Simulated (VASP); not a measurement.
Write the native input for VASP 6.6.1 that does the following.

```yaml
Task: single point
Functional: PBE
Potentials_or_basis: VASP PAW PBE potentials, release 64 (Mg_sv, Cd_sv_GW, S)
Cutoff: 840 eV
k_mesh: 6 × 6 × 4
Occupations: gaussian, width 0.1 eV
Spin: no spin polarisation
Dipole_correction: no
Further_INCAR_settings: ALGO = Normal; EDIFF = 1e-06; NBANDS = 40
```

The structure of Mg3CdS2 lies in POSCAR:

```
Mg3CdS2
1.0
    4.4915326500      0.0000000000      0.0000000000
   -2.2457663300      3.8897813800      0.0000000000
    0.0000000000      0.0000000000      6.8343969400
Mg Cd S
3 1 2
Direct
    0.8166432900      0.1833567100      0.5000000000
    0.8166432900      0.6332865800      0.5000000000
    0.3667134200      0.1833567100      0.5000000000
    0.0000000000      0.0000000000      0.0000000000
    0.0000000000      0.0000000000      0.6742776000
    0.0000000000      0.0000000000      0.3257224000
```

The cell was generated, and may not be a known phase.

The input as run:

INCAR

```
SYSTEM = Mg3CdS2
PREC = Accurate
ENCUT = 840
EDIFF = 1E-6
ISMEAR = 0
SIGMA = 0.1
LREAL = .False.
LASPH = .True.
NELM = 120
ALGO = Normal
ISIF = 2
LWAVE = .False.
LCHARG = .False.
GGA = PE
NBANDS = 40
GGA_COMPAT = .False.
```

KPOINTS

```
Automatic mesh
0
Gamma
  6 6 4
  0 0 0
```

Potentials or basis: VASP PAW PBE potentials, release 64 (Mg_sv, Cd_sv_GW, S).

The run is started by

```console
$ cat potpaw_PBE.64/Mg_sv/POTCAR potpaw_PBE.64/Cd_sv_GW/POTCAR potpaw_PBE.64/S/POTCAR > POTCAR
$ mpirun -np 1 vasp_std > vasp.out
```

It gave:

```
Pressure               : 83.0 GPa
Largest force          : 20.128 eV/Å
Band gap on the k mesh : zero (bands 31 and 32 overlap by 0.64 eV)
```

Caveat: the stress differs along the axes, from 79 to 90 GPa; semilocal functionals underestimate gaps, and a narrow one can read as zero; forces of over 1 eV/Å act on the atoms, so gaps and moduli don't describe the material at rest.

Wall time 2.6 min on 1 thread of Intel(R) Xeon(R) 6975P-C (Granite Rapids) (shared host), peak memory 0.48 GiB.
